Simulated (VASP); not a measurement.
# Nb3C5 (F-43m) in VASP: single point with PBE

Aim: the single point of Nb3C5 with PBE.

Everything below comes from runs of VASP 6.6.1. Logs are shortened: lines on timing, memory, paths and dates and some standing lists are left out, and cuts for length are marked.

**1. The cell of the first run**

The structure is cubic, space group F-43m (No. 216). The conventional cell has a = 7.670 Å, b = 7.670 Å, c = 7.670 Å, α = 90.00°, β = 90.00°, γ = 90.00°. Within 4.3 Å of Nb (site symmetry -43m) lie 18 C at 3.23 to 3.83 Å and 8 Nb at 3.32 Å. Nb (site symmetry -43m) has 4 C at 1.91 Å within 2.5 Å. Within 4.1 Å of Nb (site symmetry -43m) lie 16 C at 3.15 to 3.32 Å and 10 Nb at 3.32 to 3.83 Å. C (site symmetry 3m) has 1 C at 1.41 Å and 1 Nb at 1.91 Å within 2.0 Å. C (site symmetry -43m) has 4 C at 1.41 Å within 1.9 Å.

The cell was generated, and may not be a known phase.

**2. Single point, PBE**

File INCAR:

```
PREC = Accurate
ENCUT = 600
EDIFF = 1E-6
ISMEAR = 0
SIGMA = 0.2
LREAL = False
LASPH = True
NELM = 120
ALGO = Normal
ISIF = 2
LWAVE = False
LCHARG = False
GGA = PE
NBANDS = 40
GGA_COMPAT = False
```

File KPOINTS:

```
Automatic mesh
0
Gamma
  4 4 4
```

File POSCAR:

```
Nb3C5
1.0
    0.0000000000      3.8348521178      3.8348521178
    3.8348521178      0.0000000000      3.8348521178
    3.8348521178      3.8348521178      0.0000000000
Nb C
3 5
Direct
    0.0000000000      0.0000000000      0.0000000000
    0.2500000000      0.2500000000      0.2500000000
    0.7500000000      0.7500000000      0.7500000000
    0.3941496993      0.3941496993      0.3941496993
    0.3941496993      0.3941496993      0.8175509020
    0.3941496993      0.8175509020      0.3941496993
    0.8175509020      0.3941496993      0.3941496993
    0.5000000000      0.5000000000      0.5000000000
```

Potentials or basis: VASP PAW PBE potentials, release 64 (Nb_sv, C).

The run is started by

```
$ cat potpaw_PBE.64/Nb_sv/POTCAR potpaw_PBE.64/C/POTCAR > POTCAR
$ mpirun -np 1 vasp_std > vasp.out
```

OUTCAR:

```text
PREC = Accurate
   ENCUT = 600
   EDIFF = 1E-6
   ISMEAR = 0
   LREAL = False
   LASPH = True
   NELM = 120
   ISIF = 2
   GGA = PE

 ion  position               nearest neighbor table
   1  0.000  0.000  0.000-
   2  0.250  0.250  0.250-   4 1.91   5 1.91   6 1.91   7 1.91
   3  0.750  0.750  0.750-
   4  0.394  0.394  0.394-   8 1.41   2 1.91
   5  0.394  0.394  0.818-   8 1.41   2 1.91
   6  0.394  0.818  0.394-   8 1.41   2 1.91
   7  0.818  0.394  0.394-   8 1.41   2 1.91
   8  0.500  0.500  0.500-   5 1.41   6 1.41   7 1.41   4 1.41

  LATTYP: Found a face centered cubic cell.
 ALAT       =     7.6697042356

  Lattice vectors:

 A1 = (   0.0000000000,   3.8348521178,   3.8348521178)
 A2 = (   3.8348521178,   0.0000000000,   3.8348521178)
 A3 = (   3.8348521178,   3.8348521178,   0.0000000000)

Analysis of symmetry for initial positions (statically):
=====================================================================
 Subroutine PRICEL returns:
 Original cell was already a primitive cell.

 Routine SETGRP: Setting up the symmetry group for a
 face centered cubic supercell.

 Subroutine GETGRP returns: Found 24 space group operations
 (whereof 24 operations were pure point group operations)
 out of a pool of 48 trial point group operations.

The static configuration has the point symmetry T_d .

Analysis of symmetry for dynamics (positions and initial velocities):
=====================================================================
 Subroutine PRICEL returns:
 Original cell was already a primitive cell.

 Routine SETGRP: Setting up the symmetry group for a
 face centered cubic supercell.

 Subroutine GETGRP returns: Found 24 space group operations
 (whereof 24 operations were pure point group operations)
 out of a pool of 48 trial point group operations.

The dynamic configuration has the point symmetry T_d .

 Subroutine INISYM returns: Found 24 space group operations
 (whereof 24 operations are pure point group operations),
 and found     1 'primitive' translations

[... 87 lines left out ...]
   ENCUT  =  600.0 eV  44.10 Ry    6.64 a.u.  10.83 10.83 10.83*2*pi/ulx,y,z
   NELM   =    120;   NELMIN=  2; NELMDL= -5     # of ELM steps
   EDIFF  = 0.1E-05   stopping-criterion for ELM
   LREAL  =      F    real-space projection
   EDIFFG = 0.1E-04   stopping-criterion for IOM
   NSW    =      0    number of steps for IOM
   IBRION =     -1    ionic relax: 0-MD 1-quasi-New 2-CG
   NFREE  =      0    steps in history (QN), initial steepest desc. (CG)
   ISIF   =      2    stress and relaxation
   ISYM   =      2    0-nonsym 1-usesym 2-fastsym
   POTIM  = 0.5000    time-step for ionic-motion
   TEBEG  =    0.0;   TEEND  =   0.0 temperature during run
   PSTRESS=    0.0 pullay stress
   NELECT =      59.0000    total number of electrons
   NUPDOWN=      -1.0000    fix difference up-down
   EMIN   =  10.00;   EMAX   =-10.00  energy-range for DOS
   EFERMI =   0.00;   METHOD = LEGACY
   ISMEAR =     0;   SIGMA  =   0.20  broadening in eV -4-tet -1-fermi 0-gaus
   EFERMI_NEDOS =   21; number of points for ismear=-14 and -15
   IALGO  =     38    algorithm
   IMIX   =      4    mixing-type and parameters
     AMIX     =   0.40;   BMIX     =  1.00
     AMIX_MAG =   1.60;   BMIX_MAG =  1.00
  volume/ion in A,a.u.               =      14.10        95.14
  Fermi-wavevector in a.u.,A,eV,Ry     =   1.319067  2.492675 23.673293  1.739938
  Thomas-Fermi vector in A             =   2.448992
   LORBIT       =      0    0 simple, 1 ext, 2 COOP (PROOUT), +10 PAW based schemes
   GGA     = PE    functional components
   LHFCALC =     F    Hartree Fock is set to
   AEXX    =    0.0000 exact exchange contribution
   IVDW    =     0    specifies the selected vdW correction
   LEPSILON=     F    determine dielectric tensor
   LRPA    =     F    only Hartree local field effects (RPA)
 non-spin polarized calculation
 Gauss-broadening in eV      SIGMA  =   0.20
  energy-cutoff  :      600.00
  volume of cell :      112.79
 maximum number of plane-waves:      3812
 NGX is ok and might be reduce to    48

 number of electron      59.0000002 magnetization

 Free energy of the ion-electron system (eV)
  ---------------------------------------------------
  ext. energy  EPLUGINS =         0.00000000
  ---------------------------------------------------
  free energy    TOTEN  =       -63.68924339 eV

  energy without entropy =      -63.54202853  energy(sigma->0) =      -63.61563596

 E-fermi :   7.4221     XC(G=0): -11.0896

 val. band max:        7.4145368041   @ k =  -0.2500   0.5000   0.2500
 cond. band min:       7.4319491109   @ k =   0.5000   0.2500   0.0000
 fundamental gap:      0.0174123068
 Fermi energy:         7.4220810475

 k-point     1 :       0.0000    0.0000    0.0000
  band No.  band energies     occupation
      1     -48.6101      2.00000
      2     -48.4676      2.00000
      3     -47.2234      2.00000
      4     -24.6027      2.00000
      5     -24.6027      2.00000
      6     -24.6027      2.00000
[... 333 lines left out ...]
     39      10.4989      0.00000
     40      10.9060      0.00000

------------------------ aborting loop because EDIFF is reached ----------------------------------------

  FORCE on cell =-STRESS in cart. coord.  units (eV):
  Direction    XX          YY          ZZ          XY          YZ          ZX
  --------------------------------------------------------------------------------------
  -------------------------------------------------------------------------------------
  Total       -0.0567305     -0.0567305     -0.0567305      0.0000000      0.0000000     -0.0000000
  in kB       -0.8058442     -0.8058442     -0.8058442      0.0000000      0.0000000     -0.0000000
  external PRESSURE =      -0.8058442 kB  Pullay stress =       0.0000000 kB

 VOLUME and BASIS-vectors are now :
 -----------------------------------------------------------------------------
  energy-cutoff  :      600.00
  volume of cell :      112.79
      direct lattice vectors                 reciprocal lattice vectors
     0.000000000  3.834852118  3.834852118    -0.130383124  0.130383124  0.130383124
     3.834852118  0.000000000  3.834852118     0.130383124 -0.130383124  0.130383124
     3.834852118  3.834852118  0.000000000     0.130383124  0.130383124 -0.130383124

 POSITION                                       TOTAL-FORCE (eV/Angst)
 -----------------------------------------------------------------------------------
      0.00000      0.00000      0.00000         0.000000     -0.000000     -0.000000
      1.91743      1.91743      1.91743         0.000000      0.000000     -0.000000
      5.75228      5.75228      5.75228         0.000000     -0.000000     -0.000000
      3.02301      3.02301      3.02301        -0.063688     -0.063688     -0.063688
      4.64669      4.64669      3.02301         0.063688      0.063688     -0.063688
      4.64669      3.02301      4.64669         0.063688     -0.063688      0.063688
      3.02301      4.64669      4.64669        -0.063688      0.063688      0.063688
      3.83485      3.83485      3.83485         0.000000      0.000000      0.000000
 -----------------------------------------------------------------------------------
    total drift:                               -0.000000     -0.000000     -0.000000

  FREE ENERGIE OF THE ION-ELECTRON SYSTEM (eV)
  ---------------------------------------------------
  free  energy   TOTEN  =       -63.6892433896 eV

  energy  without entropy=      -63.5420285303  energy(sigma->0) =      -63.61563596
```

OSZICAR:

```text
N       E                     dE             d eps       ncg     rms          rms(c)
DAV:   1     0.643994507129E+03    0.64399E+03   -0.32912E+04   640   0.161E+03
DAV:   2    -0.203803876201E+02   -0.66437E+03   -0.64322E+03   832   0.570E+02
DAV:   3    -0.762580460916E+02   -0.55878E+02   -0.54716E+02  1088   0.133E+02
DAV:   4    -0.802889461005E+02   -0.40309E+01   -0.39660E+01  1128   0.310E+01
DAV:   5    -0.804272288344E+02   -0.13828E+00   -0.13573E+00  1080   0.558E+00    0.257E+01
DAV:   6    -0.776967449165E+02    0.27305E+01   -0.28505E+02   944   0.417E+01    0.224E+01
DAV:   7    -0.643127044850E+02    0.13384E+02   -0.60064E+01  1024   0.380E+01    0.763E+00
DAV:   8    -0.640006037738E+02    0.31210E+00   -0.58155E+00  1040   0.115E+01    0.624E+00
DAV:   9    -0.637892029643E+02    0.21140E+00   -0.11839E+00   992   0.513E+00    0.487E+00
DAV:  10    -0.636966564619E+02    0.92547E-01   -0.62861E-01   968   0.420E+00    0.128E+00
DAV:  11    -0.636897905293E+02    0.68659E-02   -0.66149E-02  1040   0.172E+00    0.643E-01
DAV:  12    -0.636908308111E+02   -0.10403E-02   -0.36704E-02   952   0.936E-01    0.295E-01
DAV:  13    -0.636892722914E+02    0.15585E-02   -0.87114E-03   984   0.476E-01    0.971E-02
DAV:  14    -0.636892439640E+02    0.28327E-04   -0.91665E-04   976   0.173E-01    0.226E-02
DAV:  15    -0.636892437525E+02    0.21144E-06   -0.82738E-05  1144   0.597E-02    0.914E-03
DAV:  16    -0.636892433896E+02    0.36289E-06   -0.38797E-06   696   0.124E-02
   1 F= -.63689243E+02 E0= -.63615636E+02  d E =-.147215E+00
```

stdout:

```text
POSCAR found type information on POSCAR NbC
 POSCAR found :  2 types and       8 ions
 scaLAPACK will be used
 LDA part: xc-table for (Slater+PW92), standard interpolation
 POSCAR, INCAR and KPOINTS ok, starting setup
 FFT: planning ... GRIDC
 FFT: planning ... GRID_SOFT
 FFT: planning ... GRID
 WAVECAR not read
 entering main loop
```

It took 48 s on 1 thread of Intel Xeon 8481C, shared host; peak memory 0.32 GiB.

What came out:

* Free energy: -63.6892 eV
* Pressure: -0.1 GPa
* Largest force: 0.110 eV/Å
* Band gap on the k mesh: zero (an odd number of electrons rules out a gap without spin polarisation)

Forces on the atoms (eV/Å):
```
Nb   0.000  0.000  0.000
Nb   0.000  0.000  0.000
Nb   0.000  0.000  0.000
C   -0.064 -0.064 -0.064
C    0.064  0.064 -0.064
C    0.064 -0.064  0.064
C   -0.064  0.064  0.064
C    0.000  0.000  0.000
```

Caveat: an odd number of electrons without spin polarisation forces a metal; a magnetic or distorted state may lie lower.
